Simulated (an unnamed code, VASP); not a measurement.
**Two plane-wave programs on AlB3P4**

```
CELL_PARAMETERS angstrom
4.81767 0.00000 0.00000
0.00000 4.81767 0.00000
0.00000 0.00000 4.81767
ATOMIC_POSITIONS crystal
Al 0.00000 0.00000 0.00000
B 0.00000 0.50000 0.50000
B 0.50000 0.50000 0.00000
B 0.50000 0.00000 0.50000
P 0.26871 0.73129 0.73129
P 0.73129 0.73129 0.26871
P 0.73129 0.26871 0.73129
P 0.26871 0.26871 0.26871
```

Change from the starting cell: species swapped into the Cu3AsS4 type (P-43m, No. 215).

Alike in both runs: task single point; functional PBE; k mesh 4 × 4 × 4; occupations gaussian, width 0.1 eV; no spin polarisation.

|  | VASP | unnamed code |
| --- | --- | --- |
| version | VASP 6.6.1 | unnamed code |
| potentials or method | VASP PAW PBE potentials, release 64 (Al, B, P) | scalar-relativistic, plane waves, PAW |
| plane-wave cutoff (eV) | 500 | 420 |
| valence electrons in the cell | 32 | 32 |

The unnamed code gave:

```
gap on the k mesh at the Fermi level (eV) : 0.93
least direct gap on the mesh (eV)         : 0.93
pressure (GPa)                            : -0.2
rms of the force components (eV/Å)        : 0.032
```

Which values does VASP return?

gap on the k mesh at the Fermi level (eV): 0.93; least direct gap on the mesh (eV): 0.93; pressure (GPa): -0.4; rms of the force components (eV/Å): 0.033.

Atom by atom the forces differ by 0.001 eV/Å (rms over components). The functional is the same, so the differences come from potentials, cutoffs and numerics.

Cost of the runs:

|  | VASP | unnamed code |
| --- | --- | --- |
| wall time | not given | 2.5 s |
| run on | 1 core | 1 thread |
| processor | AMD EPYC 7571 | Arm Neoverse V2 |
| launch command | `mpirun -np 1 vasp_std > vasp.out` | `dft run input.yaml --threads 1 --pin off --max-ram 2560MiB --backend cpu --events-out ev --progress --plain --runs-dir out` |

Each run was timed once on a host shared with other jobs, which can slow it. A run may also have computed things that aren't shown. The unnamed code was a development build.
